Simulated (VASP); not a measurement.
Rh, 1 atom in the cell. The structure is tetragonal, space group I4/mmm (No. 139). Conventional cell: a = 2.689 Å, b = 2.689 Å, c = 3.993 Å, α = 90.00°, β = 90.00°, γ = 90.00°. Rh (site symmetry 4/mmm) has 12 Rh at 2.69 to 2.76 Å within 3.5 Å.  This cell differs from its parent crystal: strain +0.000 along x and y, +0.050 along z.

* Program: VASP 6.6.1
* Task: single point
* Functional: PBEsol
* Potentials or basis: VASP PAW PBE potentials, release 64 (Rh_pv)
* Cutoff: 520 eV
* k mesh: 22 × 22 × 22
* Occupations: gaussian, width 0.15 eV
* Spin: no spin polarisation
* Dipole correction: no
* Further INCAR settings: ALGO = Fast; EDIFF = 1e-06; NBANDS = 14

Potentials or basis: VASP PAW PBE potentials, release 64 (Rh_pv).

Command:

```bash
$ cat potpaw_PBE.64/Rh_pv/POTCAR > POTCAR
$ mpirun -np 1 vasp_std > vasp.out
```

Hardware: 1 thread of Intel(R) Xeon(R) Platinum 8375C CPU @ 2.90GHz (Ice Lake), on a shared host.

Problem. How long does it take, and how much memory?

Solution. It took 2.4 min on 1 thread of Intel(R) Xeon(R) Platinum 8375C CPU @ 2.90GHz (Ice Lake), on a shared host, peak memory 0.26 GiB. Counts: scf iterations 11, k points 834.
